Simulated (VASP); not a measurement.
Input of a VASP 6.6.1 run:

Contents of INCAR:

```
PREC     = Accurate       # precision mode
ENCUT    = 600            # plane-wave cutoff, eV
EDIFF    = 1E-6           # SCF threshold, eV
ISMEAR   = 0              # smearing method
SIGMA    = 0.3            # smearing width, eV
LREAL    = F              # projectors in reciprocal space
LASPH    = T              # aspherical terms in the spheres
NELM     = 120            # most SCF steps
ALGO     = Normal         # electronic algorithm
ISIF     = 2              # what is computed and relaxed
LWAVE    = F              # write WAVECAR
LCHARG   = F              # write CHGCAR
GGA      = PE             # functional
NBANDS   = 12             # bands
GGA_COMPAT= F
```

File KPOINTS:

```
Automatic mesh
0
Gamma
  20 20 20
```

The input POSCAR:

```
Cu
1.0
    0.0000000000      1.8330683960      1.8330683960
    1.8330683960      0.0000000000      1.8330683960
    1.8330683960      1.8330683960      0.0000000000
Cu
1
Direct
    0.0000000000      0.0000000000      0.0000000000
```

Potentials or basis: VASP PAW PBE potentials, release 64 (Cu).

The run is started by

```sh
$ cat potpaw_PBE.64/Cu/POTCAR > POTCAR
$ mpirun -np 1 vasp_std > vasp.out
```

Problem. What does it give for the band gap on the k mesh?

Solution. Zero (an odd number of electrons rules out a gap without spin polarisation).

Problem. Predict the pressure.

Solution. -3.2 GPa.

Caveat: the cell stands under tension; so wide a smearing shifts energies and pressures.

Run time: the PBE single point behind this took 29 s of wall time on one MPI rank of Intel Xeon (Emerald Rapids). The host was shared with other jobs.
